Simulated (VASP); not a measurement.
# Ta in VASP: notebook

Ta is run at these levels: PBE, revPBE; tasks: single point.

Program: VASP 6.6.1. These are calculated values, not measurements. Logs are shortened: lines on timing, memory, paths and dates and some standing lists are left out, and cuts for length are marked.

## 1. The cell of the first run

The typed cell holds 1 atom: a = 2.728 Å, b = 2.728 Å, c = 2.803 Å, α = 90.00°, β = 90.00°, γ = 90.00°.

The cell was generated, and may not be a known phase.

## 2. Single point, PBE

Contents of INCAR:

```
SYSTEM = Ta
  PREC = Accurate
  ENCUT = 500
  EDIFF = 1E-6
  ISMEAR = 0
  SIGMA = 0.1
  LREAL = .FALSE.
  LASPH = .TRUE.
  NELM = 120
  ALGO = Normal
  ISIF = 2
  LWAVE = .FALSE.
  LCHARG = .FALSE.
  GGA = PE
  NBANDS = 12
  GGA_COMPAT = .FALSE.
```

Contents of KPOINTS:

```
Automatic mesh
0
G
  6 6 4
  0 0 0
```

Contents of POSCAR:

```
Ta
1.0
    2.7282585808      0.0000000000      0.0000000000
    0.0000000000      2.7279186937      0.0000000000
    0.0000000000      0.0000000000      2.8034947116
Ta
1
Direct
    0.5000000000      0.0000000000      0.5000000000
```

Potentials or basis: VASP PAW PBE potentials, release 64 (Ta_pv).

Launch:

```bash
$ cat potpaw_PBE.64/Ta_pv/POTCAR > POTCAR
$ mpirun -np 1 vasp_std > vasp.out
```

OUTCAR:

```text
SYSTEM = Ta
   PREC = Accurate
   ENCUT = 500
   EDIFF = 1E-6
   ISMEAR = 0
   LREAL = .FALSE.
   LASPH = .TRUE.
   NELM = 120
   ISIF = 2
   GGA = PE

 ion  position               nearest neighbor table
   1  0.500  0.000  0.500-

  LATTYP: Found a simple orthorhombic cell.
 ALAT       =     2.7279186937
 B/A-ratio  =     1.0001245958
 C/A-ratio  =     1.0277046446

  Lattice vectors:

 A1 = (   0.0000000000,  -2.7279186937,   0.0000000000)
 A2 = (   2.7282585808,   0.0000000000,   0.0000000000)
 A3 = (   0.0000000000,   0.0000000000,   2.8034947116)

Analysis of symmetry for initial positions (statically):
=====================================================================
 Subroutine PRICEL returns:
 Original cell was already a primitive cell.

 Routine SETGRP: Setting up the symmetry group for a
 simple orthorhombic supercell.

 Subroutine GETGRP returns: Found  8 space group operations
 (whereof  8 operations were pure point group operations)
 out of a pool of  8 trial point group operations.

The static configuration has the point symmetry D_2h.

Analysis of symmetry for dynamics (positions and initial velocities):
=====================================================================
 Subroutine PRICEL returns:
 Original cell was already a primitive cell.

 Routine SETGRP: Setting up the symmetry group for a
 simple orthorhombic supercell.

 Subroutine GETGRP returns: Found  8 space group operations
 (whereof  8 operations were pure point group operations)
 out of a pool of  8 trial point group operations.

The dynamic configuration has the point symmetry D_2h.

 Subroutine INISYM returns: Found  8 space group operations
 (whereof  8 operations are pure point group operations),
 and found     1 'primitive' translations

----------------------------------------------------------------------------------------

                                     Primitive cell

  volume of cell :      20.8649

  direct lattice vectors                    reciprocal lattice vectors
     2.728258581  0.000000000  0.000000000     0.366534172  0.000000000  0.000000000
     0.000000000  2.727918694  0.000000000     0.000000000  0.366579841  0.000000000
     0.000000000  0.000000000  2.803494712     0.000000000  0.000000000  0.356697659

  length of vectors
     2.728258581  2.727918694  2.803494712     0.366534172  0.366579841  0.356697659

  position of ions in fractional coordinates (direct lattice)
     0.500000000  0.000000000  0.500000000

  ion indices of the primitive-cell ions
   primitive index   ion index
                 1           1

----------------------------------------------------------------------------------------

 KPOINTS: Automatic mesh

Automatic generation of k-mesh.
 Grid dimensions read from file:
 generate k-points for:    6    6    4

 Generating k-lattice:

  Cartesian coordinates                     Fractional coordinates (reciprocal lattice)
     0.061089029  0.000000000  0.000000000     0.166666667  0.000000000  0.000000000
     0.000000000  0.061096640  0.000000000     0.000000000  0.166666667  0.000000000
     0.000000000  0.000000000  0.089174415     0.000000000  0.000000000  0.250000000

  Length of vectors
     0.061089029  0.061096640  0.089174415

  Shift w.r.t. Gamma in fractional coordinates (k-lattice)
     0.000000000  0.000000000  0.000000000

 Subroutine IBZKPT returns following result:
 ===========================================

 Found     48 irreducible k-points:

 Following reciprocal coordinates:
            Coordinates               Weight
  0.000000  0.000000  0.000000      1.000000
  0.166667  0.000000  0.000000      2.000000
  0.333333  0.000000  0.000000      2.000000
  0.500000  0.000000  0.000000      1.000000
  0.000000  0.166667  0.000000      2.000000
  0.166667  0.166667  0.000000      4.000000
[... 16 lines left out ...]
  0.333333  0.166667  0.250000      8.000000
  0.500000  0.166667  0.250000      4.000000
 [... further k-points ...]
   k-points           NKPTS =     48   k-points in BZ     NKDIM =     48   number of bands    NBANDS=     12
   number of dos      NEDOS =    301   number of ions     NIONS =      1
   total plane-waves  NPLWV =   8000
   dimension x,y,z NGX =    20 NGY =   20 NGZ =   20
   dimension x,y,z NGXF=    40 NGYF=   40 NGZF=   40
   ions per type =               1
   NGX,Y,Z   is equivalent  to a cutoff of  12.19, 12.19, 11.86 a.u.
   NGXF,Y,Z  is equivalent  to a cutoff of  24.37, 24.38, 23.72 a.u.
 SYSTEM =  Ta
   PREC   = accura    normal or accurate (medium, high low for compatibility)
   ISTART =      0    job   : 0-new  1-cont  2-samecut
   ICHARG =      2    charge: 1-file 2-atom 10-const
   ISPIN  =      1    spin polarized calculation?
   LNONCOLLINEAR =      F non collinear calculations
   LSORBIT =      F    spin-orbit coupling
   LASPH  =      T    aspherical Exc in radial PAW
   ENCUT  =  500.0 eV  36.75 Ry    6.06 a.u.   4.97  4.97  5.11*2*pi/ulx,y,z
   NELM   =    120;   NELMIN=  2; NELMDL= -5     # of ELM steps
   EDIFF  = 0.1E-05   stopping-criterion for ELM
   LREAL  =      F    real-space projection
[... 7 lines left out ...]
   TEBEG  =    0.0;   TEEND  =   0.0 temperature during run
   PSTRESS=    0.0 pullay stress
   NELECT =      11.0000    total number of electrons
   NUPDOWN=      -1.0000    fix difference up-down
   EMIN   =  10.00;   EMAX   =-10.00  energy-range for DOS
   EFERMI =   0.00;   METHOD = LEGACY
   ISMEAR =     0;   SIGMA  =   0.10  broadening in eV -4-tet -1-fermi 0-gaus
   EFERMI_NEDOS =   21; number of points for ismear=-14 and -15
   IALGO  =     38    algorithm
   IMIX   =      4    mixing-type and parameters
     AMIX     =   0.40;   BMIX     =  1.00
     AMIX_MAG =   1.60;   BMIX_MAG =  1.00
  volume/ion in A,a.u.               =      20.86       140.80
  Fermi-wavevector in a.u.,A,eV,Ry     =   1.322514  2.499188 23.797166  1.749042
  Thomas-Fermi vector in A             =   2.452189
   LORBIT       =      0    0 simple, 1 ext, 2 COOP (PROOUT), +10 PAW based schemes
   GGA     = PE    functional components
   LHFCALC =     F    Hartree Fock is set to
   AEXX    =    0.0000 exact exchange contribution
   IVDW    =     0    specifies the selected vdW correction
   LEPSILON=     F    determine dielectric tensor
   LRPA    =     F    only Hartree local field effects (RPA)
 non-spin polarized calculation
 Gauss-broadening in eV      SIGMA  =   0.10
  energy-cutoff  :      500.00
  volume of cell :       20.86
 maximum number of plane-waves:       552
 NGX is ok and might be reduce to    20

 number of electron      11.0000003 magnetization

 Free energy of the ion-electron system (eV)
  ---------------------------------------------------
  ext. energy  EPLUGINS =         0.00000000
  ---------------------------------------------------
  free energy    TOTEN  =       -10.62375311 eV

  energy without entropy =      -10.61912446  energy(sigma->0) =      -10.62143879

 E-fermi :   4.5035     XC(G=0): -11.7613

 val. band max:        4.4578882855   @ k =   0.0000   0.5000   0.0000
 cond. band min:       4.5309974217   @ k =   0.3333   0.3333   0.2500
 fundamental gap:      0.0731091363
 Fermi energy:         4.5035355727

 k-point     1 :       0.0000    0.0000    0.0000
  band No.  band energies     occupation
      1     -29.2618      2.00000
      2     -28.9749      2.00000
      3     -28.9742      2.00000
      4      -2.8320      2.00000
      5       1.7795      2.00000
      6       1.8880      2.00000
      7      10.2915      0.00000
      8      10.2931      0.00000
      9      10.6979      0.00000
     10      18.1349      0.00000
     11      18.7237      0.00000
     12      19.0632      0.00000

 k-point     2 :       0.1667    0.0000    0.0000
  band No.  band energies     occupation
      1     -29.2994      2.00000
      2     -29.2336      2.00000
      3     -28.9467      2.00000
      4      -2.0536      2.00000
      5       2.0312      2.00000
      6       2.7148      2.00000
      7       8.9563      0.00000
      8       9.4328      0.00000
      9      10.3951      0.00000
     10      16.0113      0.00000
     11      18.7283      0.00000
     12      19.8411      0.00000

 k-point     3 :       0.3333    0.0000    0.0000
  band No.  band energies     occupation
      1     -29.9080      2.00000
      2     -29.1766      2.00000
      3     -28.8912      2.00000
      4      -0.3924      2.00000
      5       2.5314      2.00000
      6       4.3025      1.99553
      7       7.1165      0.00000
      8       7.6461      0.00000
      9      10.6062      0.00000
     10      13.7921      0.00000
     11      18.7282      0.00000
     12      19.5351      0.00000

 k-point     4 :       0.5000    0.0000    0.0000
  band No.  band energies     occupation
      1     -30.1947      2.00000
      2     -29.1479      2.00000
      3     -28.8632      2.00000
      4       0.6872      2.00000
      5       2.8097      2.00000
      6       4.4566      1.49311
      7       6.3945      0.00000
      8       6.9378      0.00000
      9      10.7158      0.00000
     10      14.6284      0.00000
     11      18.2172      0.00000
     12      18.7288      0.00000

 k-point     5 :       0.0000    0.1667    0.0000
  band No.  band energies     occupation
      1     -29.2990      2.00000
      2     -29.2335      2.00000
      3     -28.9473      2.00000
      4      -2.0533      2.00000
      5       2.0316      2.00000
      6       2.7153      2.00000
      7       8.9569      0.00000
      8       9.4316      0.00000
      9      10.3937      0.00000
     10      16.0139      0.00000
     11      18.7283      0.00000
     12      19.8416      0.00000

 k-point     6 :       0.1667    0.1667    0.0000
  band No.  band energies     occupation
      1     -29.2821      2.00000
      2     -29.2532      2.00000
      3     -29.2057      2.00000
      4      -1.2834      2.00000
      5       2.5571      2.00000
      6       3.2676      2.00000
      7       8.0047      0.00000
      8       8.8721      0.00000
      9       9.3679      0.00000
     10      17.3462      0.00000
     11      17.4858      0.00000
     12      18.7352      0.00000

 k-point     7 :       0.3333    0.1667    0.0000
  band No.  band energies     occupation
      1     -29.8699      2.00000
      2     -29.2036      2.00000
      3     -29.1495      2.00000
      4       0.3208      2.00000
      5       3.0936      2.00000
      6       4.2700      1.99904
      7       7.1070      0.00000
      8       7.2872      0.00000
      9       9.4536      0.00000
     10      14.5955      0.00000
     11      18.7209      0.00000
     12      19.4770      0.00000

 k-point     8 :       0.5000    0.1667    0.0000
  band No.  band energies     occupation
      1     -30.1535      2.00000
      2     -29.1717      2.00000
      3     -29.1211      2.00000
      4       1.5035      2.00000
      5       3.0274      2.00000
      6       3.7683      2.00000
      7       6.5840      0.00000
      8       7.8584      0.00000
      9       9.5967      0.00000
     10      14.5767      0.00000
     11      18.7259      0.00000
     12      19.7056      0.00000
[... 166 lines left out ...]
 k-point    20 :       0.5000    0.0000    0.2500
  band No.  band energies     occupation
      1     -30.1291      2.00000
      2     -29.6272      2.00000
      3     -28.8232      2.00000
      4       1.9541      2.00000
      5       2.0957      2.00000
      6       4.7904      0.00005
      7       7.2572      0.00000
      8       8.2752      0.00000
      9       9.0435      0.00000
     10      14.3416      0.00000
     11      18.7066      0.00000
     12      19.7725      0.00000

 k-point    21 :       0.0000    0.1667    0.2500
  band No.  band energies     occupation
      1     -29.7338      2.00000
      2     -29.2494      2.00000
      3     -28.9056      2.00000
      4      -0.5576      2.00000
      5       2.8040      2.00000
      6       3.7104      2.00000
      7       6.9428      0.00000
      8       8.4824      0.00000
      9       9.7256      0.00000
     10      15.2980      0.00000
     11      18.4758      0.00000
     12      18.7494      0.00000

 k-point    22 :       0.1667    0.1667    0.2500
  band No.  band energies     occupation
      1     -29.6999      2.00000
      2     -29.2319      2.00000
      3     -29.2060      2.00000
      4       0.1882      2.00000
      5       3.6449      2.00000
      6       3.8984      2.00000
      7       7.0751      0.00000
      8       7.2083      0.00000
      9       8.3632      0.00000
     10      16.7876      0.00000
     11      18.7311      0.00000
     12      19.4287      0.00000

 k-point    23 :       0.3333    0.1667    0.2500
  band No.  band energies     occupation
      1     -29.8113      2.00000
      2     -29.6291      2.00000
      3     -29.1567      2.00000
      4       1.4355      2.00000
      5       3.7864      2.00000
      6       4.8798      0.00000
      7       5.8578      0.00000
      8       7.6128      0.00000
      9       8.1102      0.00000
     10      16.5840      0.00000
     11      18.4358      0.00000
     12      18.7581      0.00000

 k-point    24 :       0.5000    0.1667    0.2500
  band No.  band energies     occupation
      1     -30.0892      2.00000
      2     -29.5950      2.00000
      3     -29.1257      2.00000
      4       2.1139      2.00000
      5       3.3729      2.00000
      6       4.8170      0.00001
      7       5.1167      0.00000
      8       7.8590      0.00000
      9      10.7244      0.00000
     10      14.7468      0.00000
     11      18.7223      0.00000
     12      19.1950      0.00000

 [... further k-points ...]
[... 5 lines left out ...]
  --------------------------------------------------------------------------------------
  -------------------------------------------------------------------------------------
  Total       -0.0034139      0.0019281      0.0066463      0.0000000      0.0000000      0.0000000
  in kB       -0.2621457      0.1480537      0.5103546      0.0000000      0.0000000      0.0000000
  external PRESSURE =       0.1320875 kB  Pullay stress =       0.0000000 kB

 VOLUME and BASIS-vectors are now :
 -----------------------------------------------------------------------------
  energy-cutoff  :      500.00
  volume of cell :       20.86
      direct lattice vectors                 reciprocal lattice vectors
     2.728258581  0.000000000  0.000000000     0.366534172  0.000000000  0.000000000
     0.000000000  2.727918694  0.000000000     0.000000000  0.366579841  0.000000000
     0.000000000  0.000000000  2.803494712     0.000000000  0.000000000  0.356697659

 POSITION                                       TOTAL-FORCE (eV/Angst)
 -----------------------------------------------------------------------------------
      1.36413      0.00000      1.40175         0.000000      0.000000      0.000000
 -----------------------------------------------------------------------------------
    total drift:                               -0.000000      0.000000     -0.000000

  FREE ENERGIE OF THE ION-ELECTRON SYSTEM (eV)
  ---------------------------------------------------
  free  energy   TOTEN  =       -10.6237531126 eV

  energy  without entropy=      -10.6191244629  energy(sigma->0) =      -10.62143879
```

Run time: 6.9 s. Hardware: 1 thread of Intel Xeon 8481C, shared host; peak memory 0.13 GiB.

What came out:

```
Free energy            : -10.6238 eV
Pressure               : 0.0 GPa
Band gap on the k mesh : zero (an odd number of electrons rules out a gap without spin polarisation)
```

Levels at points of the mesh, in eV from the Fermi level:
```
           k point  band 3  band 4  band 5  band 6  band 7  band 8  band 9  band 10
(0.00, 0.00, 0.00)  -33.48   -7.34   -2.72   -2.62    5.79    5.79    6.19    13.63
(0.50, 0.00, 0.00)  -33.37   -3.82   -1.69   -0.05    1.89    2.43    6.21    10.12
(0.00, 0.50, 0.00)  -33.37   -3.82   -1.69   -0.05    1.89    2.43    6.21    10.13
(0.50, 0.50, 0.00)  -33.54   -3.99   -1.43    2.71    2.71    5.10    5.10     8.77
(0.00, 0.00, 0.50)  -33.39   -3.99   -1.78   -0.39    2.49    2.49    6.53     8.97
(0.50, 0.00, 0.50)  -33.29   -3.98   -1.55    3.10    3.28    4.69    4.91     8.15
(0.00, 0.50, 0.50)  -33.29   -3.98   -1.55    3.10    3.28    4.69    4.91     8.15
(0.50, 0.50, 0.50)  -34.41   -2.51   -2.29   -2.29    7.48    8.31    8.99    10.76
```

Caveat: the k points lie up to 0.56 Å⁻¹ apart, too coarse for converged energies and pressures of a metal; spin-orbit coupling is left out, which moves the levels of the heavy elements.

## 3. Single point, revPBE

This run uses another cell than the first one, of 20.71 Å³/atom.

Contents of INCAR:

```
ALGO = Normal
EDIFF = 1E-6
ENCUT = 500
GGA = RE
GGA_COMPAT = False
ISIF = 2
ISMEAR = 0
LASPH = True
LCHARG = False
LREAL = False
LWAVE = False
NBANDS = 12
NELM = 120
PREC = Accurate
SIGMA = 0.1
```

Contents of KPOINTS:

```
k-points
0
Gamma
  20 20 20
```

Contents of POSCAR:

```
Ta
1.0
    2.7462428406      0.0000000000      0.0000000000
    0.0000000000      2.7462428406      0.0000000000
    0.0000000000      0.0000000000      2.7462428406
Ta
1
Direct
    0.5000000000      0.5000000000      0.5000000000
```

Potentials or basis: VASP PAW PBE potentials, release 64 (Ta_pv).

Launch:

```bash
$ cat potpaw_PBE.64/Ta_pv/POTCAR > POTCAR
$ mpirun -np 1 vasp_std > vasp.out
```

Run time: 36 s. Hardware: 1 thread of Intel Xeon 8481C, shared host; peak memory 0.17 GiB.

Results (log left out):

```
Free energy            : -10.3015 eV
Pressure               : 2.0 GPa
Band gap on the k mesh : zero (an odd number of electrons rules out a gap without spin polarisation)
```

Levels at points of the mesh, in eV from the Fermi level:
| k point | band 3 | band 4 | band 5 | band 6 | band 7 | band 8 | band 9 | band 10 |
| --- | --- | --- | --- | --- | --- | --- | --- | --- |
| (0.00, 0.00, 0.00) | -33.42 | -7.20 | -2.54 | -2.54 | 6.14 | 6.14 | 6.14 | 14.47 |
| (0.50, 0.00, 0.00) | -33.32 | -3.72 | -1.58 | -0.02 | 2.46 | 2.46 | 6.54 | 9.99 |
| (0.50, 0.50, 0.00) | -33.22 | -3.86 | -1.36 | 3.22 | 3.22 | 5.08 | 5.08 | 8.61 |
| (0.50, 0.50, 0.50) | -34.28 | -2.22 | -2.22 | -2.22 | 7.60 | 8.89 | 8.89 | 11.39 |

Caveat: the PAW data sets were made with another functional, which shifts forces and pressure a little; spin-orbit coupling is left out, which moves the levels of the heavy elements.

The gap in the log of VASP goes by the Fermi energy; the results here count the filled bands.